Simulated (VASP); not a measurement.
# InP3 (R-3m) in VASP: a series of runs

Runs on InP3. Level: r2SCAN. Tasks: single point.

All numbers are computed with VASP 6.6.1; they aren't measurements. Logs are shortened: lines on timing, memory, paths and dates and some standing lists are left out, and cuts for length are marked.

### Step 1. The cell of the first run

Symmetry: R-3m, No. 166, trigonal system. The conventional cell has a = 7.440 Å, b = 7.440 Å, c = 9.919 Å, α = 90.00°, β = 90.00°, γ = 120.00°. Within 3.5 Å of In (site symmetry 3m) lie 6 P at 2.64 to 2.89 Å. P (site symmetry m) has 2 P at 2.20 Å and 2 In at 2.64 to 2.89 Å within 2.9 Å.

### Step 2. Single point, r2SCAN (19.81 Å³/atom)

The input, POSCAR:

```
InP3
1.0
    3.7197761405      2.1476137560      3.3064569522
   -3.7197761405      2.1476137560      3.3064569522
    0.0000000000     -4.2952275120      3.3064569522
In P
2 6
Direct
    0.2717834272      0.2717834272      0.2717834272
    0.7282165728      0.7282165728      0.7282165728
    0.7967049091      0.2435893408      0.7967049091
    0.7967049091      0.7967049091      0.2435893408
    0.2435893408      0.7967049091      0.7967049091
    0.2032950909      0.7564106592      0.2032950909
    0.7564106592      0.2032950909      0.2032950909
    0.2032950909      0.2032950909      0.7564106592
```

The input, INCAR.step1:

```
SYSTEM = InP3
ALGO = Normal
EDIFF = 1E-4
ENCUT = 520
GGA = PE
ISMEAR = 0
LASPH = .True.
LCHARG = .False.
LREAL = .False.
LWAVE = .True.
NBANDS = 38
NELM = 60
PREC = Accurate
SIGMA = 0.1
```

The input, INCAR.step2:

```
SYSTEM = InP3
ALGO = Normal
EDIFF = 1E-6
ENCUT = 520
ISIF = 2
ISMEAR = 0
ISTART = 1
LASPH = .True.
LCHARG = .False.
LMIXTAU = .True.
LREAL = .False.
LWAVE = .False.
METAGGA = R2SCAN
NBANDS = 38
NELM = 60
PREC = Accurate
SIGMA = 0.1
```

The input, KPOINTS:

```
k-points
0
Gamma
  6 6 6
  0 0 0
```

Potentials or basis: VASP PAW PBE potentials, release 64 (In_d, P).

Command:

```sh
cat potpaw_PBE.64/In_d/POTCAR potpaw_PBE.64/P/POTCAR > POTCAR
cp INCAR.step1 INCAR
mpirun -np 1 vasp_std > vasp.out
cp INCAR.step2 INCAR
mpirun -np 1 vasp_std > vasp.out
```

OUTCAR:

```text
SYSTEM = InP3
   EDIFF = 1E-6
   ENCUT = 520
   ISIF = 2
   ISMEAR = 0
   ISTART = 1
   LASPH = .True.
   LREAL = .False.
   METAGGA = R2SCAN
   NELM = 60
   PREC = Accurate

 ion  position               nearest neighbor table
   1  0.272  0.272  0.272-   8 2.64   7 2.64   6 2.64   8 2.89   6 2.89   7 2.89
   2  0.728  0.728  0.728-   4 2.64   3 2.64   5 2.64   4 2.89   5 2.89   3 2.89
   3  0.797  0.244  0.797-   7 2.20   8 2.20   2 2.64   2 2.89
   4  0.797  0.797  0.244-   6 2.20   7 2.20   2 2.64   2 2.89
   5  0.244  0.797  0.797-   6 2.20   8 2.20   2 2.64   2 2.89
   6  0.203  0.756  0.203-   5 2.20   4 2.20   1 2.64   1 2.89
   7  0.756  0.203  0.203-   3 2.20   4 2.20   1 2.64   1 2.89
   8  0.203  0.203  0.756-   3 2.20   5 2.20   1 2.64   1 2.89

  LATTYP: Found a trigonal (rhomboedric) cell.
 ALAT       =     5.4204830926
 COS(alpha) =     0.0581372607

  Lattice vectors:

 A1 = (   3.7197761405,   2.1476137560,   3.3064569522)
 A2 = (  -3.7197761405,   2.1476137560,   3.3064569522)
 A3 = (   0.0000000000,  -4.2952275120,   3.3064569522)

Analysis of symmetry for initial positions (statically):
=====================================================================
 Subroutine PRICEL returns:
 Original cell was already a primitive cell.

 Routine SETGRP: Setting up the symmetry group for a
 trigonal (rhombohedral) supercell.

 Subroutine GETGRP returns: Found 12 space group operations
 (whereof 12 operations were pure point group operations)
 out of a pool of 12 trial point group operations.

The static configuration has the point symmetry D_3d.

Analysis of symmetry for dynamics (positions and initial velocities):
=====================================================================
 Subroutine PRICEL returns:
 Original cell was already a primitive cell.

 Routine SETGRP: Setting up the symmetry group for a
 trigonal (rhombohedral) supercell.

 Subroutine GETGRP returns: Found 12 space group operations
 (whereof 12 operations were pure point group operations)
 out of a pool of 12 trial point group operations.

The dynamic configuration has the point symmetry D_3d.

 Subroutine INISYM returns: Found 12 space group operations
 (whereof 12 operations are pure point group operations),
 and found     1 'primitive' translations

----------------------------------------------------------------------------------------

                                     Primitive cell

  volume of cell :     158.4846

  direct lattice vectors                    reciprocal lattice vectors
     3.719776141  2.147613756  3.306456952     0.134416691  0.077605513  0.100812845
    -3.719776141  2.147613756  3.306456952    -0.134416691  0.077605513  0.100812845
     0.000000000 -4.295227512  3.306456952     0.000000000 -0.155211025  0.100812845

  length of vectors
     5.420483093  5.420483093  5.420483093     0.185077530  0.185077530  0.185077530

  position of ions in fractional coordinates (direct lattice)
     0.271783427  0.271783427  0.271783427
     0.728216573  0.728216573  0.728216573
     0.796704909  0.243589341  0.796704909
     0.796704909  0.796704909  0.243589341
     0.243589341  0.796704909  0.796704909
     0.203295091  0.756410659  0.203295091
     0.756410659  0.203295091  0.203295091
     0.203295091  0.203295091  0.756410659

  ion indices of the primitive-cell ions
   primitive index   ion index
                 1           1
                 2           2
                 3           3
                 4           4
                 5           5
                 6           6
                 7           7
                 8           8

----------------------------------------------------------------------------------------

 KPOINTS: k-points

Automatic generation of k-mesh.
 Grid dimensions read from file:
 generate k-points for:    6    6    6

 Generating k-lattice:

  Cartesian coordinates                     Fractional coordinates (reciprocal lattice)
     0.022402782  0.012934252  0.016802141     0.166666667 -0.000000000 -0.000000000
    -0.022402782  0.012934252  0.016802141    -0.000000000  0.166666667 -0.000000000
     0.000000000 -0.025868504  0.016802141    -0.000000000 -0.000000000  0.166666667

  Length of vectors
     0.030846255  0.030846255  0.030846255

  Shift w.r.t. Gamma in fractional coordinates (k-lattice)
     0.000000000  0.000000000  0.000000000

 Subroutine IBZKPT returns following result:
 ===========================================

 Found     32 irreducible k-points:

 Following reciprocal coordinates:
            Coordinates               Weight
  0.000000  0.000000  0.000000      1.000000
  0.166667 -0.000000  0.000000      6.000000
  0.333333 -0.000000 -0.000000      6.000000
  0.500000 -0.000000  0.000000      3.000000
  0.166667  0.166667  0.000000      6.000000
  0.333333  0.166667  0.000000     12.000000
[... 16 lines left out ...]
  0.500000  0.500000  0.166667      6.000000
 -0.333333  0.500000  0.166667     12.000000
 [... further k-points ...]
   k-points           NKPTS =     32   k-points in BZ     NKDIM =     32   number of bands    NBANDS=     38
   number of dos      NEDOS =    301   number of ions     NIONS =      8
   total plane-waves  NPLWV =  64000
   dimension x,y,z NGX =    40 NGY =   40 NGZ =   40
   dimension x,y,z NGXF=    80 NGYF=   80 NGZF=   80
   ions per type =               2   6
   NGX,Y,Z   is equivalent  to a cutoff of  12.27, 12.27, 12.27 a.u.
   NGXF,Y,Z  is equivalent  to a cutoff of  24.54, 24.54, 24.54 a.u.
 SYSTEM =  InP3
   PREC   = accura    normal or accurate (medium, high low for compatibility)
   ISTART =      1    job   : 0-new  1-cont  2-samecut
   ICHARG =      0    charge: 1-file 2-atom 10-const
   ISPIN  =      1    spin polarized calculation?
   LNONCOLLINEAR =      F non collinear calculations
   LSORBIT =      F    spin-orbit coupling
   LASPH  =      T    aspherical Exc in radial PAW
   ENCUT  =  520.0 eV  38.22 Ry    6.18 a.u.  10.08 10.08 10.08*2*pi/ulx,y,z
   NELM   =     60;   NELMIN=  2; NELMDL=  0     # of ELM steps
   EDIFF  = 0.1E-05   stopping-criterion for ELM
   LREAL  =      F    real-space projection
   EDIFFG = 0.1E-04   stopping-criterion for IOM
   NSW    =      0    number of steps for IOM
   IBRION =     -1    ionic relax: 0-MD 1-quasi-New 2-CG
   NFREE  =      0    steps in history (QN), initial steepest desc. (CG)
   ISIF   =      2    stress and relaxation
   ISYM   =      2    0-nonsym 1-usesym 2-fastsym
   POTIM  = 0.5000    time-step for ionic-motion
   TEBEG  =    0.0;   TEEND  =   0.0 temperature during run
   PSTRESS=    0.0 pullay stress
   NELECT =      56.0000    total number of electrons
   NUPDOWN=      -1.0000    fix difference up-down
   EMIN   =  10.00;   EMAX   =-10.00  energy-range for DOS
   EFERMI =   0.00;   METHOD = LEGACY
   ISMEAR =     0;   SIGMA  =   0.10  broadening in eV -4-tet -1-fermi 0-gaus
   EFERMI_NEDOS =   21; number of points for ismear=-14 and -15
   IALGO  =     38    algorithm
   IMIX   =      4    mixing-type and parameters
     AMIX     =   0.40;   BMIX     =  1.00
     AMIX_MAG =   1.60;   BMIX_MAG =  1.00
  volume/ion in A,a.u.               =      19.81       133.69
  Fermi-wavevector in a.u.,A,eV,Ry     =   1.157378  2.187127 18.225321  1.339523
  Thomas-Fermi vector in A             =   2.293990
   LORBIT       =      0    0 simple, 1 ext, 2 COOP (PROOUT), +10 PAW based schemes
   METAGGA = R2SCAN    functional components
   LHFCALC =     F    Hartree Fock is set to
   AEXX    =    0.0000 exact exchange contribution
   IVDW    =     0    specifies the selected vdW correction
   LEPSILON=     F    determine dielectric tensor
   LRPA    =     F    only Hartree local field effects (RPA)
 non-spin polarized calculation
 Gauss-broadening in eV      SIGMA  =   0.10
  energy-cutoff  :      520.00
  volume of cell :      158.48
 maximum number of plane-waves:      4290
   NGX = 21   NGY = 21   NGZ = 21

 number of electron      56.0000014 magnetization

 Free energy of the ion-electron system (eV)
  ---------------------------------------------------
  ext. energy  EPLUGINS =         0.00000000
  ---------------------------------------------------
  free energy    TOTEN  =      -100.13297898 eV

  energy without entropy =     -100.12486751  energy(sigma->0) =     -100.12892324

 E-fermi :   6.6817     XC(G=0): -10.7178

 val. band max:        6.6764225089   @ k =   0.1667   0.1667   0.0000
 cond. band min:       6.7141816503   @ k =   0.5000   0.5000   0.3333
 fundamental gap:      0.0377591413
 Fermi energy:         6.6817134268

 k-point     1 :       0.0000    0.0000    0.0000
  band No.  band energies     occupation
      1      -8.4037      2.00000
      2      -8.4037      2.00000
      3      -8.2525      2.00000
      4      -8.2525      2.00000
      5      -8.2435      2.00000
      6      -8.1471      2.00000
[... 30 lines left out ...]
     37      13.3884      0.00000
     38      14.3549      0.00000

 k-point     2 :       0.1667   -0.0000    0.0000
  band No.  band energies     occupation
      1      -8.4320      2.00000
      2      -8.3933      2.00000
      3      -8.2586      2.00000
      4      -8.2498      2.00000
      5      -8.1800      2.00000
      6      -8.1478      2.00000
[... 30 lines left out ...]
     37      12.6551      0.00000
     38      13.5838      0.00000

 k-point     3 :       0.3333   -0.0000   -0.0000
  band No.  band energies     occupation
      1      -8.4475      2.00000
      2      -8.3687      2.00000
      3      -8.2746      2.00000
      4      -8.2452      2.00000
      5      -8.1615      2.00000
      6      -8.1495      2.00000
[... 30 lines left out ...]
     37      12.5563      0.00000
[... 781 lines left out ...]
 k-point    23 :       0.5000    0.5000    0.1667
  band No.  band energies     occupation
      1      -8.4094      2.00000
      2      -8.2763      2.00000
      3      -8.2344      2.00000
      4      -8.2235      2.00000
      5      -8.1954      2.00000
      6      -8.1443      2.00000
[... 30 lines left out ...]
     37      11.5602      0.00000
     38      11.6481      0.00000

 k-point    24 :      -0.3333    0.5000    0.1667
  band No.  band energies     occupation
      1      -8.4279      2.00000
      2      -8.2786      2.00000
      3      -8.2515      2.00000
      4      -8.2296      2.00000
      5      -8.1753      2.00000
      6      -8.1477      2.00000
[... 30 lines left out ...]
     37      11.7269      0.00000
     38      11.8897      0.00000

 [... further k-points ...]

------------------------ aborting loop because EDIFF is reached ----------------------------------------

  FORCE on cell =-STRESS in cart. coord.  units (eV):
  Direction    XX          YY          ZZ          XY          YZ          ZX
  --------------------------------------------------------------------------------------
  -------------------------------------------------------------------------------------
  Total        1.3227988      1.3227988      1.4411562      0.0000000      0.0000000      0.0000000
  in kB       13.3726431     13.3726431     14.5691605      0.0000000      0.0000000      0.0000000
  external PRESSURE =      13.7714822 kB  Pullay stress =       0.0000000 kB

 VOLUME and BASIS-vectors are now :
 -----------------------------------------------------------------------------
  energy-cutoff  :      520.00
  volume of cell :      158.48
      direct lattice vectors                 reciprocal lattice vectors
     3.719776141  2.147613756  3.306456952     0.134416691  0.077605513  0.100812845
    -3.719776141  2.147613756  3.306456952    -0.134416691  0.077605513  0.100812845
     0.000000000 -4.295227512  3.306456952     0.000000000 -0.155211025  0.100812845

 POSITION                                       TOTAL-FORCE (eV/Angst)
 -----------------------------------------------------------------------------------
      0.00000      0.00000      2.69592         0.000000      0.000000      0.012281
      0.00000      0.00000      7.22345         0.000000      0.000000     -0.012281
      2.05747     -1.18788      6.07396         0.052131     -0.030098      0.083013
      0.00000      2.37576      6.07396         0.000000      0.060195      0.083013
     -2.05747     -1.18788      6.07396        -0.052131     -0.030098      0.083013
     -2.05747      1.18788      3.84541        -0.052131      0.030098     -0.083013
      2.05747      1.18788      3.84541         0.052131      0.030098     -0.083013
      0.00000     -2.37576      3.84541         0.000000     -0.060195     -0.083013
 -----------------------------------------------------------------------------------
    total drift:                               -0.000000      0.000000     -0.000000

  FREE ENERGIE OF THE ION-ELECTRON SYSTEM (eV)
  ---------------------------------------------------
  free  energy   TOTEN  =      -100.1329789767 eV

  energy  without entropy=     -100.1248675094  energy(sigma->0) =     -100.12892324
```

Run time: 3.7 min. Hardware: 1 thread of Intel Xeon 6975P-C (Granite Rapids), shared host; peak memory 0.34 GiB.

Results:

| Item | Value |
| --- | --- |
| Free energy | -100.1330 eV |
| Pressure | 1.4 GPa |
| Largest force | 0.103 eV/Å |
| Band gap on the k mesh | zero (bands 28 and 29 overlap by 0.29 eV) |

Forces in eV/Å, atoms in the order of the input:
```
In   0.000  0.000  0.012
In   0.000  0.000 -0.012
P    0.052 -0.030  0.083
P    0.000  0.060  0.083
P   -0.052 -0.030  0.083
P   -0.052  0.030 -0.083
P    0.052  0.030 -0.083
P    0.000 -0.060 -0.083
```

Stress tensor (GPa, compression positive):
```
1.34 0.00 0.00
0.00 1.34 0.00
0.00 0.00 1.46
```

Caveat: semilocal functionals underestimate gaps, and a narrow one can read as zero; the PAW data sets were made with another functional, which shifts forces and pressure a little; spin-orbit coupling is left out, which moves the levels of the heavy elements.

### Step 3. Single point, r2SCAN

This run uses another cell than the first one, of 20.42 Å³/atom.

The input, POSCAR:

```
InP3
1.0
    3.7414989439      2.1601554224      3.3692519897
   -3.7414989439      2.1601554224      3.3692519897
    0.0000000000     -4.3203108448      3.3692519897
In P
2 6
Direct
    0.2702519906      0.2702519906      0.2702519906
    0.7297480094      0.7297480094      0.7297480094
    0.7982893835      0.2446976890      0.7982893835
    0.7982893835      0.7982893835      0.2446976890
    0.2446976890      0.7982893835      0.7982893835
    0.2017106165      0.7553023110      0.2017106165
    0.7553023110      0.2017106165      0.2017106165
    0.2017106165      0.2017106165      0.7553023110
```

The input, INCAR.step1:

```
PREC     = Accurate       # precision mode
ENCUT    = 520            # plane-wave cutoff, eV
ISMEAR   = 0              # smearing method
SIGMA    = 0.1            # smearing width, eV
LREAL    = F              # projectors in reciprocal space
LASPH    = T              # aspherical terms in the spheres
NELM     = 80             # most SCF steps
NBANDS   = 38             # bands
GGA      = PE             # functional
ALGO     = Normal         # electronic algorithm
EDIFF    = 1E-4           # SCF threshold, eV
LWAVE    = T              # write WAVECAR
LCHARG   = F              # write CHGCAR
```

The input, INCAR.step2:

```
PREC     = Accurate       # precision mode
ENCUT    = 520            # plane-wave cutoff, eV
EDIFF    = 1E-7           # SCF threshold, eV
ISMEAR   = 0              # smearing method
SIGMA    = 0.1            # smearing width, eV
LREAL    = F              # projectors in reciprocal space
LASPH    = T              # aspherical terms in the spheres
NELM     = 80             # most SCF steps
ALGO     = Normal         # electronic algorithm
ISIF     = 2              # what is computed and relaxed
LWAVE    = F              # write WAVECAR
LCHARG   = T              # write CHGCAR
METAGGA  = R2SCAN         # meta-GGA
LMIXTAU  = T            
LELF     = T              # ELF
LVHAR    = T            
NBANDS   = 38             # bands
ISTART   = 1
```

The input, KPOINTS:

```
Automatic mesh
0
Gamma
  6 6 6
```

Potentials or basis: VASP PAW PBE potentials, release 64 (In_d, P).

Command:

```sh
cat potpaw_PBE.64/In_d/POTCAR potpaw_PBE.64/P/POTCAR > POTCAR
cp INCAR.step1 INCAR
mpirun -np 1 vasp_std > vasp.out
cp INCAR.step2 INCAR
mpirun -np 1 vasp_std > vasp.out
```

Run time: 5 min. Hardware: 1 thread of Intel Xeon 6975P-C (Granite Rapids), shared host; peak memory 0.37 GiB.

The run converged. Its results:

```yaml
Free_energy: -100.1580 eV
Pressure: -0.4 GPa
Largest_force: 0.103 eV/Å
Band_gap_on_the_k_mesh: zero (bands 28 and 29 overlap by 0.33 eV)
```

Forces on the atoms (eV/Å):
```
In   0.000  0.000  0.015
In   0.000  0.000 -0.015
P    0.054 -0.031  0.083
P    0.000  0.062  0.083
P   -0.054 -0.031  0.083
P   -0.054  0.031 -0.083
P    0.054  0.031 -0.083
P    0.000 -0.062 -0.083
```

Stress tensor (GPa, compression positive):
```
-0.41  0.00  0.00
 0.00 -0.41  0.00
 0.00  0.00 -0.28
```

Levels at points of the mesh, in eV from the Fermi level:
```tsv
k point	band 24	band 25	band 26	band 27	band 28	band 29	band 30	band 31	band 32	band 33
(0.00, 0.00, 0.00)	-2.21	-2.21	-1.90	-0.74	-0.74	-0.11	-0.10	2.58	2.68	2.68
(0.50, 0.00, 0.00)	-2.58	-2.53	-1.48	-1.12	-1.00	0.76	2.80	3.16	3.34	3.69
(0.50, 0.50, 0.00)	-2.68	-1.30	-0.75	-0.55	-0.03	1.66	1.88	2.66	2.97	3.74
(0.50, 0.50, 0.50)	-1.08	-0.01	-0.01	0.22	0.22	1.99	2.06	2.06	2.36	2.36
```

Caveat: semilocal functionals underestimate gaps, and a narrow one can read as zero; the PAW data sets were made with another functional, which shifts forces and pressure a little; spin-orbit coupling is left out, which moves the levels of the heavy elements.

The gap in the log of VASP goes by the Fermi energy; the results here count the filled bands.